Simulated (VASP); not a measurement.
# MoSeS in VASP: single point with PBEsol+D3(BJ)

Aim: the single point of MoSeS with PBEsol+D3(BJ).

Everything below comes from runs of VASP 6.6.1. Logs are shortened: lines on timing, memory, paths and dates and some standing lists are left out, and cuts for length are marked.

## 1. The cell of the first run

The cell holds a slab with vacuum, 3 atoms: a = 3.146 Å, b = 3.146 Å, c = 24.520 Å, α = 90.00°, β = 90.00°, γ = 120.00°.

## 2. Single point, PBEsol+D3(BJ)

Input file INCAR:

```
PREC     = Accurate       # precision mode
ENCUT    = 400            # plane-wave cutoff, eV
EDIFF    = 1E-6           # SCF threshold, eV
ISMEAR   = 0              # smearing method
SIGMA    = 0.04           # smearing width, eV
LREAL    = F              # projectors in reciprocal space
LASPH    = T              # aspherical terms in the spheres
NELM     = 120            # most SCF steps
ALGO     = Normal         # electronic algorithm
ISIF     = 2              # what is computed and relaxed
LWAVE    = F              # write WAVECAR
LCHARG   = T              # write CHGCAR
LDIPOL   = T            
IDIPOL   = 3            
DIPOL    = 0.5 0.5 0.632
GGA      = PS             # functional
IVDW     = 12             # dispersion correction
LELF     = T              # ELF
LVHAR    = T            
LVACPOTAV= T            
NBANDS   = 20             # bands
GGA_COMPAT= F            
NELMDL   = -8
```

Input file KPOINTS:

```
Automatic mesh
0
Gamma
  12 12 1
```

Input file POSCAR:

```
MoSeS
1.0
    3.1462484848      0.0000000000      0.0000000000
   -1.5731242424      2.7247311145      0.0000000000
    0.0000000000      0.0000000000     24.5200000000
S Mo Se
1 1 1
Direct
    0.6666666667      0.3333333333      0.5664816998
    0.3333333333      0.6666666667      0.6292122464
    0.6666666667      0.3333333333      0.6991590460
```

Potentials or basis: VASP PAW PBE potentials, release 64 (S, Mo_sv, Se).

The run is started by

```bash
$ cat potpaw_PBE.64/S/POTCAR potpaw_PBE.64/Mo_sv/POTCAR potpaw_PBE.64/Se/POTCAR > POTCAR
$ mpirun -np 1 vasp_std > vasp.out
```

OUTCAR:

```text
PREC = Accurate
   ENCUT = 400
   EDIFF = 1E-6
   ISMEAR = 0
   LREAL = F
   LASPH = T
   NELM = 120
   ISIF = 2
   GGA = PS
   IVDW = 12
   NELMDL = -8
 IVDW          = 12

 ion  position               nearest neighbor table
   1  0.667  0.333  0.566-   2 2.38   2 2.38   2 2.38
   2  0.333  0.667  0.629-   1 2.38   1 2.38   1 2.38   3 2.50   3 2.50   3 2.50
   3  0.667  0.333  0.699-   2 2.50   2 2.50   2 2.50

  LATTYP: Found a hexagonal cell.
 ALAT       =     3.1462484848
 C/A-ratio  =     7.7934086003

  Lattice vectors:

 A1 = (   3.1462484848,   0.0000000000,   0.0000000000)
 A2 = (  -1.5731242424,   2.7247311145,   0.0000000000)
 A3 = (   0.0000000000,   0.0000000000,  24.5200000000)

Analysis of symmetry for initial positions (statically):
=====================================================================
 Subroutine PRICEL returns:
 Original cell was already a primitive cell.

 Routine SETGRP: Setting up the symmetry group for a
 hexagonal supercell.

 Subroutine GETGRP returns: Found  6 space group operations
 (whereof  6 operations were pure point group operations)
 out of a pool of 24 trial point group operations.

The static configuration has the point symmetry C_3v.

Analysis of symmetry for dynamics (positions and initial velocities):
=====================================================================
 Subroutine PRICEL returns:
 Original cell was already a primitive cell.

 Routine SETGRP: Setting up the symmetry group for a
 hexagonal supercell.

 Subroutine GETGRP returns: Found  6 space group operations
 (whereof  6 operations were pure point group operations)
 out of a pool of 24 trial point group operations.

The dynamic configuration has the point symmetry C_3v.

 Subroutine INISYM returns: Found  6 space group operations
 (whereof  6 operations are pure point group operations),
 and found     1 'primitive' translations

----------------------------------------------------------------------------------------

                                     Primitive cell

  volume of cell :     210.2021

  direct lattice vectors                    reciprocal lattice vectors
[... 80 lines left out ...]
   LASPH  =      T    aspherical Exc in radial PAW
   ENCUT  =  400.0 eV  29.40 Ry    5.42 a.u.   5.13  5.13 39.99*2*pi/ulx,y,z
   NELM   =    120;   NELMIN=  2; NELMDL= -8     # of ELM steps
   EDIFF  = 0.1E-05   stopping-criterion for ELM
   LREAL  =      F    real-space projection
   EDIFFG = 0.1E-04   stopping-criterion for IOM
   NSW    =      0    number of steps for IOM
   IBRION =     -1    ionic relax: 0-MD 1-quasi-New 2-CG
   NFREE  =      0    steps in history (QN), initial steepest desc. (CG)
   ISIF   =      2    stress and relaxation
   ISYM   =      2    0-nonsym 1-usesym 2-fastsym
   POTIM  = 0.5000    time-step for ionic-motion
   TEBEG  =    0.0;   TEEND  =   0.0 temperature during run
   PSTRESS=    0.0 pullay stress
   NELECT =      26.0000    total number of electrons
   NUPDOWN=      -1.0000    fix difference up-down
   EMIN   =  10.00;   EMAX   =-10.00  energy-range for DOS
   EFERMI =   0.00;   METHOD = LEGACY
   ISMEAR =     0;   SIGMA  =   0.04  broadening in eV -4-tet -1-fermi 0-gaus
   EFERMI_NEDOS =   21; number of points for ismear=-14 and -15
   IALGO  =     38    algorithm
   IMIX   =      4    mixing-type and parameters
     AMIX     =   0.40;   BMIX     =  1.00
     AMIX_MAG =   1.60;   BMIX_MAG =  1.00
  volume/ion in A,a.u.               =      70.07       472.84
  Fermi-wavevector in a.u.,A,eV,Ry     =   0.815681  1.541413  9.052434  0.665335
  Thomas-Fermi vector in A             =   1.925813
   LORBIT       =      0    0 simple, 1 ext, 2 COOP (PROOUT), +10 PAW based schemes
   GGA     = PS    functional components
   LHFCALC =     F    Hartree Fock is set to
   AEXX    =    0.0000 exact exchange contribution
   IVDW    =    12    specifies the selected vdW correction
   LEPSILON=     F    determine dielectric tensor
   LRPA    =     F    only Hartree local field effects (RPA)
 non-spin polarized calculation
 Gauss-broadening in eV      SIGMA  =   0.04
  energy-cutoff  :      400.00
  volume of cell :      210.20
 maximum number of plane-waves:      3847
 NGX is ok and might be reduce to    24
   NGX = 11   NGY = 11   NGZ = 79

 dipolmoment           0.000000      0.000000      0.000018 electrons x Angstroem

 number of electron      25.9999999 magnetization

 dipolmoment           0.000000      0.000000     -0.034059 electrons x Angstroem

 Free energy of the ion-electron system (eV)
  ---------------------------------------------------
  ext. energy  EPLUGINS =         0.00000000
  ---------------------------------------------------
  free energy    TOTEN  =       -22.44907226 eV

  energy without entropy =      -22.44907226  energy(sigma->0) =      -22.44907226

 E-fermi :  -2.1846     XC(G=0):  -3.2993

 val. band max:       -2.3759952277   @ k =   0.3333   0.3333   0.0000
 cond. band min:      -0.6991285428   @ k =   0.1667   0.1667   0.0000
 fundamental gap:      1.6768666849
 Fermi energy:        -2.1845851388

 k-point     1 :       0.0000    0.0000    0.0000
  band No.  band energies     occupation
      1     -62.9865      2.00000
      2     -37.2474      2.00000
      3     -36.9331      2.00000
      4     -36.9331      2.00000
      5     -16.9480      2.00000
      6     -15.5677      2.00000
[... 426 lines left out ...]
     19       4.8065      0.00000
     20       7.0954      0.00000

------------------------ aborting loop because EDIFF is reached ----------------------------------------

 Edisp (eV)   -0.82598

 E8    (eV) :    -0.5532

  FORCE on cell =-STRESS in cart. coord.  units (eV):
  Direction    XX          YY          ZZ          XY          YZ          ZX
  --------------------------------------------------------------------------------------
  -------------------------------------------------------------------------------------
  Total       0.84592     0.84592     0.09719     0.00000     0.00000     0.00000
  in kB       6.44766     6.44766     0.74082     0.00000     0.00000     0.00000
  external pressure =        4.55 kB  Pullay stress =        0.00 kB

 VOLUME and BASIS-vectors are now :
 -----------------------------------------------------------------------------
  energy-cutoff  :      400.00
  volume of cell :      210.20
      direct lattice vectors                 reciprocal lattice vectors
     3.146248485  0.000000000  0.000000000     0.317838850  0.183504346  0.000000000
    -1.573124242  2.724731114  0.000000000     0.000000000  0.367008691  0.000000000
     0.000000000  0.000000000 24.520000000     0.000000000  0.000000000  0.040783034

 POSITION                                       TOTAL-FORCE (eV/Angst)
 -----------------------------------------------------------------------------------
      1.57312      0.90824     13.89013        -0.000000     -0.000000     -0.067316
     -0.00000      1.81649     15.42828         0.000000      0.000000      0.002345
      1.57312      0.90824     17.14338        -0.000000     -0.000000      0.064971
 -----------------------------------------------------------------------------------
    total drift:                                0.000000      0.000000     -0.000037

  FREE ENERGIE OF THE ION-ELECTRON SYSTEM (eV)
  ---------------------------------------------------
  free  energy   TOTEN  =       -23.2750512713 eV

  energy  without entropy=      -23.2750512713  energy(sigma->0) =      -23.27505127

 vacuum level on the upper side and lower side of the slab         2.867         3.586
```

OSZICAR:

```text
N       E                     dE             d eps       ncg     rms          rms(c)
DAV:   1     0.128783966660E+03    0.12878E+03   -0.12039E+04  1048   0.821E+02
DAV:   2    -0.140754481678E+02   -0.14286E+03   -0.13923E+03  1084   0.202E+02
DAV:   3    -0.235491922596E+02   -0.94737E+01   -0.94126E+01   980   0.474E+01
DAV:   4    -0.236777685658E+02   -0.12858E+00   -0.12846E+00   992   0.605E+00
[... 16 lines left out ...]
DAV:  21    -0.224490085547E+02   -0.19738E-04   -0.29733E-07   780   0.267E-03    0.247E-03
DAV:  22    -0.224490530250E+02   -0.44470E-04   -0.20060E-06   812   0.449E-03    0.168E-03
DAV:  23    -0.224490605207E+02   -0.74957E-05   -0.10417E-07   724   0.119E-03    0.166E-03
DAV:  24    -0.224490714331E+02   -0.10912E-04   -0.44129E-07   688   0.170E-03    0.487E-04
DAV:  25    -0.224490722611E+02   -0.82798E-06   -0.16248E-08   612   0.434E-04
   1 F= -.23275051E+02 E0= -.23275051E+02  d E =-.355959E-13
```

stdout:

```text
POSCAR found type information on POSCAR S MoSe
 POSCAR found :  3 types and       3 ions
 scaLAPACK will be used
 -----------------------------------------------------------------------------
|                                                                             |
[... 23 lines left out ...]
|     field-free region was found. Please increase the size of  your cell     |
|     in the dimension of the dipole correction to obtain accurate            |
|     workfunction values.                                                    |
|                                                                             |
 -----------------------------------------------------------------------------
```

Run time: 45 s. Hardware: 1 thread of Intel Xeon 6975P-C (Granite Rapids), shared host; peak memory 0.29 GiB.

What came out:

```
Free energy                : -23.2751 eV
Largest force              : 0.067 eV/Å
Band gap on the k mesh     : 1.68 eV (least direct gap 1.91 eV)
Dispersion energy per atom : -0.275 eV
```

Forces in eV/Å, atoms in the order of the input:
```
S    0.000  0.000 -0.067
Mo   0.000  0.000  0.002
Se   0.000  0.000  0.065
```

Levels at points of the mesh, in eV from the valence-band top:
```tsv
k point	band 11	band 12	band 13	band 14	band 15	band 16
(0.00, 0.00, 0.00)	-1.03	-1.03	-0.28	3.09	3.09	3.48
(0.50, 0.00, 0.00)	-2.09	-0.70	-0.51	2.45	2.76	3.85
```

Caveat: the PAW data sets were made with another functional, which shifts forces and pressure a little.
